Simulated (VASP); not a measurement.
Here is a VASP 6.6.1 calculation.

File INCAR:

```
SYSTEM = SiC
PREC = Accurate
ENCUT = 520
EDIFF = 1E-6
ISMEAR = 0
SIGMA = 0.05
LREAL = .False.
LASPH = .True.
NELM = 80
ALGO = Normal
ISIF = 2
LWAVE = .False.
LCHARG = .True.
GGA = PE
LELF = .True.
LVHAR = .True.
NBANDS = 16
```

Contents of KPOINTS:

```
regular mesh
0
Gamma
  12 12 6
  0 0 0
```

POSCAR

```
SiC
1.0
    3.0917664073      0.0000000000      0.0000000000
   -1.5458832036      2.6775482513      0.0000000000
    0.0000000000      0.0000000000      5.0740211774
Si C
2 2
Direct
    0.3333333333      0.6666666667      0.0045635313
    0.6666666667      0.3333333333      0.5045635313
    0.4054833553      0.7194841485      0.4001447034
    0.6666666667      0.3333333333      0.8804364687
```

Potentials or basis: VASP PAW PBE potentials, release 64 (Si, C).

Run with:

```sh
$ cat potpaw_PBE.64/Si/POTCAR potpaw_PBE.64/C/POTCAR > POTCAR
$ mpirun -np 1 vasp_std > vasp.out
```

Question: What does it give for the pressure?

Answer: 3.3 GPa.

Question: What does it give for the largest force?

Answer: 4.643 eV/Å.

Question: Predict the band gap on the k mesh.

Answer: 2.07 eV (least direct gap 3.92 eV).

Stress tensor (GPa, compression positive):
```
-1.22 -5.35  0.71
-5.35 12.35  3.10
 0.71  3.10 -1.36
```

Caveat: the cell differs from its parent crystal (atom 3 (C) moved by (+0.200, +0.100) A along [1 1 0] and z); the stress differs along the axes, from -1 to 12 GPa; forces of over 1 eV/Å act on the atoms, so gaps and moduli don't describe the material at rest. A k mesh can miss the band edges.

The PBE single point behind this (4 atoms in its input) needed 2.4 min on one MPI rank of Intel Xeon Platinum 8488C (Sapphire Rapids). The host was shared with other jobs, which can slow a run.
